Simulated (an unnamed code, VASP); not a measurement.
NiGe in VASP and in the unnamed code

```
Ni Ge
1.0
     5.39455    0.00000    0.00000
     0.00000    3.48294    0.00000
     0.00000    0.00000    5.84519
Ni Ge
4 4
Direct
  0.99429 0.75000 0.19023
  0.00571 0.25000 0.80977
  0.50571 0.25000 0.69023
  0.49429 0.75000 0.30977
  0.81036 0.75000 0.58746
  0.18964 0.25000 0.41254
  0.68964 0.25000 0.08746
  0.31036 0.75000 0.91254
```

Alike in both runs: functional PBE; k mesh 8 × 10 × 6; occupations gaussian, width 0.1 eV; no spin polarisation.

The unnamed code relaxed the structure, and its values are those at the end. VASP's run is a single point on that final structure, the one shown.

|  | VASP | unnamed code |
| --- | --- | --- |
| version | VASP 6.6.1 | unnamed code |
| potentials or method | VASP PAW PBE potentials, release 64 (Ni, Ge_d), cutoff 520 eV | scalar-relativistic, all-electron LAPW |

|  | VASP | unnamed code | unnamed code less VASP |
| --- | --- | --- | --- |
| gap on the k mesh at the Fermi level (eV) | none | none | - |
| pressure (GPa) | 0.2 | 0.0 | -0.20 |
| rms of the force components (eV/Å) | 0.004 | 0.001 | -0.0036 |

A gap of «none» marks a metal or a gap that the smearing closes. The unnamed code ran all-electron here, and VASP with PAW potentials.

Run times:

|  | VASP | unnamed code |
| --- | --- | --- |
| wall time | not given | 6.1 min |
| run on | 1 core | 4 threads |
| processor | Intel Xeon Platinum 8488C (Sapphire Rapids) | Intel Xeon 6975P-C (Granite Rapids) |
| launch command | `mpirun -np 1 vasp_std > vasp.out` | `dft run input.yaml --threads 4 --pin off --max-ram 10240MiB --backend cpu --events-out ev --progress --plain --runs-dir out` |

Each run was timed once on a host shared with other jobs, which can slow it. The unnamed code's time covers its whole relaxation, of 5 steps. The unnamed code was a development build.
